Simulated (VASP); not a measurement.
# Cd (Im-3m) in VASP: a series of runs

Runs on Cd. Level: LDA. Tasks: single point, relaxation of cell and atoms.

Everything below comes from runs of VASP 6.6.1. Logs are shortened: lines on timing, memory, paths and dates and some standing lists are left out, and cuts for length are marked.

## (1) The cell of the first run

Symmetry: Im-3m, No. 229, cubic system. The conventional cell has a = 3.438 Å, b = 3.438 Å, c = 3.438 Å, α = 90.00°, β = 90.00°, γ = 90.00°. Cd (site symmetry m-3m) has 14 Cd at 2.98 to 3.44 Å within 3.9 Å.

This isn't the form of Cd at room conditions, which is hcp.

## (2) Single point, LDA

INCAR reads:

```
ALGO = Normal ; EDIFF = 1E-6
ENCUT = 520 ; GGA = CA
ISIF = 2 ; ISMEAR = -1
LASPH = True ; LCHARG = False
LREAL = False ; LWAVE = False
NBANDS = 12 ; NELM = 80
PREC = Accurate ; SIGMA = 0.1
```

KPOINTS reads:

```
k-points
0
Gamma
  15 15 15
```

POSCAR reads:

```
Cd
1.0
   -1.7190087616      1.7190087616      1.7190087616
    1.7190087616     -1.7190087616      1.7190087616
    1.7190087616      1.7190087616     -1.7190087616
Cd
1
Direct
    0.0000000000      0.0000000000      0.0000000000
```

Potentials or basis: VASP PAW LDA potentials, release 64 (Cd).

The run is started by

```console
> cat potpaw_LDA.64/Cd/POTCAR > POTCAR
> mpirun -np 1 vasp_std > vasp.out
```

OUTCAR:

```text
EDIFF = 1E-6
   ENCUT = 520
   GGA = CA
   ISIF = 2
   ISMEAR = -1
   LASPH = True
   LREAL = False
   NELM = 80
   PREC = Accurate

 ion  position               nearest neighbor table
   1  0.000  0.000  0.000-

  LATTYP: Found a body centered cubic cell.
 ALAT       =     3.4380175232

  Lattice vectors:

 A1 = (  -1.7190087616,   1.7190087616,   1.7190087616)
 A2 = (   1.7190087616,  -1.7190087616,   1.7190087616)
 A3 = (   1.7190087616,   1.7190087616,  -1.7190087616)

Analysis of symmetry for initial positions (statically):
=====================================================================
 Subroutine PRICEL returns:
 Original cell was already a primitive cell.

 Routine SETGRP: Setting up the symmetry group for a
 body centered cubic supercell.

 Subroutine GETGRP returns: Found 48 space group operations
 (whereof 48 operations were pure point group operations)
 out of a pool of 48 trial point group operations.

The static configuration has the point symmetry O_h .

Analysis of symmetry for dynamics (positions and initial velocities):
=====================================================================
 Subroutine PRICEL returns:
 Original cell was already a primitive cell.

 Routine SETGRP: Setting up the symmetry group for a
 body centered cubic supercell.

 Subroutine GETGRP returns: Found 48 space group operations
 (whereof 48 operations were pure point group operations)
 out of a pool of 48 trial point group operations.

The dynamic configuration has the point symmetry O_h .

 Subroutine INISYM returns: Found 48 space group operations
 (whereof 48 operations are pure point group operations),
 and found     1 'primitive' translations

----------------------------------------------------------------------------------------

                                     Primitive cell

  volume of cell :      20.3186

  direct lattice vectors                    reciprocal lattice vectors
    -1.719008762  1.719008762  1.719008762     0.000000000  0.290865300  0.290865300
     1.719008762 -1.719008762  1.719008762     0.290865300  0.000000000  0.290865300
     1.719008762  1.719008762 -1.719008762     0.290865300  0.290865300  0.000000000

  length of vectors
     2.977410514  2.977410514  2.977410514     0.411345653  0.411345653  0.411345653

  position of ions in fractional coordinates (direct lattice)
     0.000000000  0.000000000  0.000000000

  ion indices of the primitive-cell ions
   primitive index   ion index
                 1           1

----------------------------------------------------------------------------------------

 KPOINTS: k-points

Automatic generation of k-mesh.
 Grid dimensions read from file:
 generate k-points for:   15   15   15

 Generating k-lattice:

  Cartesian coordinates                     Fractional coordinates (reciprocal lattice)
     0.000000000  0.019391020  0.019391020     0.066666667  0.000000000  0.000000000
     0.019391020  0.000000000  0.019391020     0.000000000  0.066666667  0.000000000
     0.019391020  0.019391020  0.000000000     0.000000000  0.000000000  0.066666667

  Length of vectors
     0.027423044  0.027423044  0.027423044

  Shift w.r.t. Gamma in fractional coordinates (k-lattice)
     0.000000000  0.000000000  0.000000000

 Subroutine IBZKPT returns following result:
 ===========================================

 Found    120 irreducible k-points:

 Following reciprocal coordinates:
            Coordinates               Weight
  0.000000  0.000000  0.000000      1.000000
  0.066667  0.000000  0.000000     12.000000
  0.133333  0.000000  0.000000     12.000000
  0.200000  0.000000  0.000000     12.000000
  0.266667  0.000000  0.000000     12.000000
  0.333333  0.000000  0.000000     12.000000
[... 16 lines left out ...]
  0.333333  0.200000  0.000000     48.000000
  0.400000  0.200000  0.000000     24.000000
 [... further k-points ...]
   k-points           NKPTS =    120   k-points in BZ     NKDIM =    120   number of bands    NBANDS=     12
   number of dos      NEDOS =    301   number of ions     NIONS =      1
   total plane-waves  NPLWV =  13824
   dimension x,y,z NGX =    24 NGY =   24 NGZ =   24
   dimension x,y,z NGXF=    48 NGYF=   48 NGZF=   48
   ions per type =               1
   NGX,Y,Z   is equivalent  to a cutoff of  13.40, 13.40, 13.40 a.u.
   NGXF,Y,Z  is equivalent  to a cutoff of  26.80, 26.80, 26.80 a.u.
 SYSTEM =  unknown system
   PREC   = accura    normal or accurate (medium, high low for compatibility)
   ISTART =      0    job   : 0-new  1-cont  2-samecut
   ICHARG =      2    charge: 1-file 2-atom 10-const
   ISPIN  =      1    spin polarized calculation?
   LNONCOLLINEAR =      F non collinear calculations
   LSORBIT =      F    spin-orbit coupling
   LASPH  =      T    aspherical Exc in radial PAW
   ENCUT  =  520.0 eV  38.22 Ry    6.18 a.u.   5.54  5.54  5.54*2*pi/ulx,y,z
   NELM   =     80;   NELMIN=  2; NELMDL= -5     # of ELM steps
   EDIFF  = 0.1E-05   stopping-criterion for ELM
   LREAL  =      F    real-space projection
   EDIFFG = 0.1E-04   stopping-criterion for IOM
   NSW    =      0    number of steps for IOM
   IBRION =     -1    ionic relax: 0-MD 1-quasi-New 2-CG
   NFREE  =      0    steps in history (QN), initial steepest desc. (CG)
   ISIF   =      2    stress and relaxation
   ISYM   =      2    0-nonsym 1-usesym 2-fastsym
   POTIM  = 0.5000    time-step for ionic-motion
   TEBEG  =    0.0;   TEEND  =   0.0 temperature during run
   PSTRESS=    0.0 pullay stress
   NELECT =      12.0000    total number of electrons
   NUPDOWN=      -1.0000    fix difference up-down
   EMIN   =  10.00;   EMAX   =-10.00  energy-range for DOS
   EFERMI =   0.00;   METHOD = LEGACY
   ISMEAR =    -1;   SIGMA  =   0.10  broadening in eV -4-tet -1-fermi 0-gaus
   EFERMI_NEDOS =   21; number of points for ismear=-14 and -15
   IALGO  =     38    algorithm
   IMIX   =      4    mixing-type and parameters
     AMIX     =   0.40;   BMIX     =  1.00
     AMIX_MAG =   1.60;   BMIX_MAG =  1.00
  volume/ion in A,a.u.               =      20.32       137.12
  Fermi-wavevector in a.u.,A,eV,Ry     =   1.373527  2.595589 25.668426  1.886576
  Thomas-Fermi vector in A             =   2.499036
   LORBIT       =      0    0 simple, 1 ext, 2 COOP (PROOUT), +10 PAW based schemes
   GGA     = CA    functional components
   LHFCALC =     F    Hartree Fock is set to
   AEXX    =    0.0000 exact exchange contribution
   IVDW    =     0    specifies the selected vdW correction
   LEPSILON=     F    determine dielectric tensor
   LRPA    =     F    only Hartree local field effects (RPA)
 non-spin polarized calculation
  energy-cutoff  :      520.00
  volume of cell :       20.32
 maximum number of plane-waves:       564
 NGX is ok and might be reduce to    24

 number of electron      12.0000004 magnetization

 Free energy of the ion-electron system (eV)
  ---------------------------------------------------
  ext. energy  EPLUGINS =         0.00000000
  ---------------------------------------------------
  free energy    TOTEN  =        -1.44024588 eV

  energy without entropy =       -1.42740634  energy(sigma->0) =       -1.43382611

 E-fermi :   3.2654     XC(G=0): -11.7113

 val. band max:        3.2257105905   @ k =   0.3333   0.2000   0.1333
 cond. band min:       3.2837084579   @ k =  -0.4667   0.4667   0.1333
 fundamental gap:      0.0579978674
 Fermi energy:         3.2653637022

 k-point     1 :       0.0000    0.0000    0.0000
  band No.  band energies     occupation
      1      -6.2428      2.00000
      2      -6.2428      2.00000
      3      -6.2428      2.00000
      4      -6.2300      2.00000
      5      -5.4757      2.00000
      6      -5.4757      2.00000
      7      19.1361      0.00000
      8      19.1361      0.00000
      9      19.1361      0.00000
     10      20.5097      0.00000
     11      20.5097      0.00000
     12      20.5097      0.00000

 k-point     2 :       0.0667    0.0000    0.0000
  band No.  band energies     occupation
      1      -6.2603      2.00000
      2      -6.2496      2.00000
      3      -6.1932      2.00000
      4      -6.0900      2.00000
      5      -5.4932      2.00000
      6      -5.4749      2.00000
      7      17.9941      0.00000
      8      18.8313      0.00000
      9      19.0079      0.00000
     10      19.6948      0.00000
     11      19.7346      0.00000
     12      20.0658      0.00000

 k-point     3 :       0.1333    0.0000    0.0000
  band No.  band energies     occupation
      1      -6.3095      2.00000
      2      -6.2822      2.00000
      3      -6.0505      2.00000
      4      -5.6927      2.00000
      5      -5.5063      2.00000
      6      -5.4723      2.00000
      7      15.3766      0.00000
      8      17.6764      0.00000
      9      18.2119      0.00000
     10      18.7097      0.00000
     11      19.2260      0.00000
     12      20.2867      0.00000
[... 286 lines left out ...]
 k-point    23 :       0.3333    0.2000    0.0000
  band No.  band energies     occupation
      1      -6.6222      2.00000
      2      -6.3758      2.00000
      3      -5.6827      2.00000
      4      -5.5332      2.00000
      5      -5.2619      2.00000
      6       0.6500      2.00000
      7       4.5784      0.00000
      8       8.2315      0.00000
      9      13.2091      0.00000
     10      19.3461      0.00000
     11      22.2345      0.00000
     12      24.2582      0.00000

 k-point    24 :       0.4000    0.2000    0.0000
  band No.  band energies     occupation
      1      -6.6364      2.00000
      2      -6.3899      2.00000
      3      -5.6787      2.00000
      4      -5.5146      2.00000
      5      -5.2360      2.00000
      6       2.1345      1.99998
      7       2.8905      1.95400
      8       8.0757      0.00000
      9      13.0850      0.00000
     10      19.3282      0.00000
     11      22.7605      0.00000
     12      24.1908      0.00000

 [... further k-points ...]
[... 5 lines left out ...]
  --------------------------------------------------------------------------------------
  -------------------------------------------------------------------------------------
  Total        0.0657894      0.0657894      0.0657894      0.0000000     -0.0000000      0.0000000
  in kB        5.1876669      5.1876669      5.1876669      0.0000000     -0.0000000      0.0000000
  external PRESSURE =       5.1876669 kB  Pullay stress =       0.0000000 kB

 VOLUME and BASIS-vectors are now :
 -----------------------------------------------------------------------------
  energy-cutoff  :      520.00
  volume of cell :       20.32
      direct lattice vectors                 reciprocal lattice vectors
    -1.719008762  1.719008762  1.719008762     0.000000000  0.290865300  0.290865300
     1.719008762 -1.719008762  1.719008762     0.290865300  0.000000000  0.290865300
     1.719008762  1.719008762 -1.719008762     0.290865300  0.290865300  0.000000000

 POSITION                                       TOTAL-FORCE (eV/Angst)
 -----------------------------------------------------------------------------------
      0.00000      0.00000      0.00000        -0.000000      0.000000      0.000000
 -----------------------------------------------------------------------------------
    total drift:                                0.000000      0.000000      0.000000

  FREE ENERGIE OF THE ION-ELECTRON SYSTEM (eV)
  ---------------------------------------------------
  free  energy   TOTEN  =        -1.4402458802 eV

  energy  without entropy=       -1.4274063448  energy(sigma->0) =       -1.43382611
```

Run time: 8.2 s. Hardware: 1 thread of Intel Xeon Platinum 8488C (Sapphire Rapids), shared host; peak memory 0.14 GiB.

What came out:

```
Free energy            : -1.4402 eV
Pressure               : 0.5 GPa
Band gap on the k mesh : zero (bands 6 and 7 overlap by 3.56 eV)
```

Levels at points of the mesh, in eV from the Fermi level:
```tsv
k point	band 2	band 3	band 4	band 5	band 6	band 7	band 8	band 9	band 10	band 11
(0.00, 0.00, 0.00)	-9.51	-9.51	-9.50	-8.74	-8.74	15.87	15.87	15.87	17.24	17.24
```

## (3) Relaxation of cell and atoms, LDA

This run uses another cell than the first one, of 20.28 Å³/atom.

INCAR reads:

```
PREC = Accurate ; ENCUT = 600
EDIFF = 1E-6 ; ISMEAR = -1
SIGMA = 0.1 ; LREAL = F
LASPH = T ; NELM = 60
ALGO = Normal ; ISIF = 3
LWAVE = F ; LCHARG = F
GGA = CA ; IBRION = 2
NSW = 60 ; EDIFFG = -0.005
```

KPOINTS reads:

```
Automatic mesh
0
Gamma
  15 15 15
```

POSCAR reads:

```
Cd
1.0
   -1.7178341677      1.7178341677      1.7178341677
    1.7178341677     -1.7178341677      1.7178341677
    1.7178341677      1.7178341677     -1.7178341677
Cd
1
Direct
    0.0000000000      0.0000000000      0.0000000000
```

Potentials or basis: VASP PAW LDA potentials, release 64 (Cd).

The run is started by

```console
> cat potpaw_LDA.64/Cd/POTCAR > POTCAR
> mpirun -np 1 vasp_std > vasp.out
```

It took 14 s on 1 thread of Intel Xeon Platinum 8488C (Sapphire Rapids), shared host; peak memory 0.15 GiB.

The run converged. Its results:

* Free energy: -1.4400 eV
* Relaxed volume: 20.45 Å³/atom
* Relaxed cell: a = 2.984 Å, b = 2.984 Å, c = 2.984 Å, α = 109.47°, β = 109.47°, γ = 109.47°
* Space group after relaxing (to 0.1 Å): Im-3m (No. 229)
* Energy gained by relaxing: 0.3 meV/atom
* Ionic steps: 3
* Pressure after relaxing: 0.0 GPa
* Band gap on the k mesh: zero (bands 6 and 7 overlap by 3.56 eV)

The path:
| step | energy change (eV) | largest force (eV/Å) | pressure (GPa) | volume (Å³) |
| --- | --- | --- | --- | --- |
| 1 | 0.0000 | 0.0000 | 0.54 | 20.28 |
| 2 | -0.0003 | 0.0000 | -0.08 | 20.48 |
| 3 | -0.0003 | 0.0000 | 0.00 | 20.45 |

Final structure:
```cif
data_structure
_symmetry_space_group_name_H-M 'P 1'
_symmetry_Int_Tables_number 1
_cell_length_a 2.9838
_cell_length_b 2.9838
_cell_length_c 2.9838
_cell_angle_alpha 109.471
_cell_angle_beta 109.471
_cell_angle_gamma 109.471
_cell_volume 20.45
loop_
_atom_site_label
_atom_site_type_symbol
_atom_site_fract_x
_atom_site_fract_y
_atom_site_fract_z
_atom_site_occupancy
Cd1 Cd 0.00000 0.00000 0.00000 1
```

Levels at points of the mesh, in eV from the Fermi level:
```
           k point  band 2  band 3  band 4  band 5  band 6  band 7  band 8  band 9  band 10
(0.00, 0.00, 0.00)   -9.48   -9.48   -9.44   -8.72   -8.72   15.85   15.85   15.85    17.15
```

(Part 1 of 2 ends here.)

The gap in the log of VASP goes by the Fermi energy; the results here count the filled bands.